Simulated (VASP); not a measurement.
Here is a VASP 6.6.1 calculation.

Contents of INCAR:

```
ALGO     = Normal         # electronic algorithm
EDIFF    = 1E-6           # SCF threshold, eV
ENCUT    = 600            # plane-wave cutoff, eV
GGA      = PS             # functional
GGA_COMPAT= F            
ISIF     = 2              # what is computed and relaxed
ISMEAR   = 1              # smearing method
ISPIN    = 2              # spin polarisation
LASPH    = T              # aspherical terms in the spheres
LCHARG   = T              # write CHGCAR
LELF     = T              # ELF
LMAXMIX  = 4              # l up to which the mixer works
LORBIT   = 11             # projections on sites
LREAL    = F              # projectors in reciprocal space
LVHAR    = T            
LWAVE    = F              # write WAVECAR
MAGMOM   = 0 3.5          # initial moments
NBANDS   = 16             # bands
NELM     = 200            # most SCF steps
PREC     = Accurate       # precision mode
SIGMA    = 0.1            # smearing width, eV
```

Contents of KPOINTS:

```
k-points
0
Gamma
  7 7 7
```

POSCAR

```
AlFe
1.0
    2.9100000000      0.0000000000      0.0000000000
    0.0000000000      2.9100000000      0.0000000000
    0.0000000000      0.0000000000      2.9100000000
Al Fe
1 1
Direct
    0.0000000000      0.0000000000      0.0000000000
    0.5000000000      0.5000000000      0.5000000000
```

Potentials or basis: VASP PAW PBE potentials, release 64 (Al, Fe).

Launch:

```console
$ cat potpaw_PBE.64/Al/POTCAR potpaw_PBE.64/Fe/POTCAR > POTCAR
$ mpirun -np 1 vasp_std > vasp.out
```

(1) Predict the net moment.

(2) What does it give for the site moments?

(3) Predict the pressure.

## Answers

(1) 0.79 μB per cell.

(2) Al -0.03; Fe +0.84 μB.

(3) -10.7 GPa.

Caveat: the cell stands under tension; the PAW data sets were made with another functional, which shifts forces and pressure a little.

Timing: the PBEsol single point behind this (2 atoms in its input) took 14 s of wall time on one MPI rank of Intel Xeon 8481C. The host was shared, so the time is rough.
